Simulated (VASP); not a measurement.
Crystal: Ni2F.

```
Ni F
1.0
     3.31581    0.00000    0.00000
     0.00000    3.31581    0.00000
     0.00000    0.00000    5.05926
Ni F
4 2
Direct
  0.00000 0.00000 0.00000
  0.50000 0.50000 0.00000
  0.00000 0.50000 0.27000
  0.50000 0.00000 0.73000
  0.00000 0.50000 0.70000
  0.50000 0.00000 0.30000
```

* Program: VASP 6.6.1
* Task: relaxation of cell and atoms
* Functional: PBE
* Potentials or basis: VASP PAW PBE potentials, release 64 (Ni, F)
* Cutoff: 600 eV
* k mesh: 6 × 6 × 4
* Occupations: gaussian, width 0.1 eV
* Spin: collinear spin, ferromagnetic start
* Starting moments: [0.89, 0.89, 0.88, 0.88, 0.0, 0.0] μB

At the start: pressure 63.1 GPa; volume 9.27 Å³/atom.

Problem. How do energy, volume and symmetry change on relaxing?

Solution. Over 23 steps the energy falls by 706.0 meV/atom and the volume is 11.69 Å³/atom (+26.1 %); space group P4/nmm (No. 129, to 0.1 Å) before and after; moment 4.05 μB per cell.

The path:
```tsv
step	energy change (eV)	largest force (eV/Å)	pressure (GPa)	volume (Å³)
1	0.0000	4.0108	63.06	55.62
2	-1.8597	1.3226	-17.20	90.48
3	-3.1367	1.5154	-1.87	72.60
4	-3.1368	1.5315	-1.25	72.23
5	-3.3481	1.3842	-0.75	71.82
6	-3.7483	0.7600	3.34	70.59
7	-3.7541	1.1754	5.81	70.21
8	-3.8464	0.9605	4.72	71.03
9	-3.9913	0.4200	1.81	73.53
10	-3.9964	0.4288	1.23	74.16
11	-4.0381	0.2176	-0.38	74.39
12	-4.0751	0.4507	-2.76	74.81
13	-4.0791	0.4950	-3.57	74.97
14	-4.1211	0.4075	-2.80	73.98
15	-4.2031	0.2286	-0.29	71.02
16	-4.2071	0.2648	0.89	69.85
17	-4.2080	0.2515	0.56	70.21
18	-4.2170	0.2438	0.14	70.27
19	-4.2270	0.2044	-1.01	70.44
20	-4.2320	0.0982	0.34	69.67
21	-4.2320	0.0985	0.39	69.68
22	-4.2345	0.0627	0.15	69.89
23	-4.2361	0.0254	-0.06	70.12
```

Final structure:
```xyz
6
Lattice="3.3694 0.0000 0.0000 0.0000 3.3694 0.0000 0.0000 0.0000 6.1761" Properties=species:S:1:pos:R:3 pbc="T T T"
Ni    0.0000    0.0000    0.0000
Ni    1.6847    1.6847    0.0000
Ni    0.0000    1.6847    1.7079
Ni    1.6847    0.0000    4.4682
F     0.0000    1.6847    3.6821
F     1.6847    0.0000    2.4940
```

Caveat: the volume moved by over 15 % at a fixed basis, so the end points are rough.

Cost: the PBE cell relaxation behind this (6 atoms in its input) needed 79 min of wall time on one MPI rank of Intel Xeon 8259CL. Command: `mpirun -np 1 vasp_std > vasp.out`. The host was shared with other jobs.
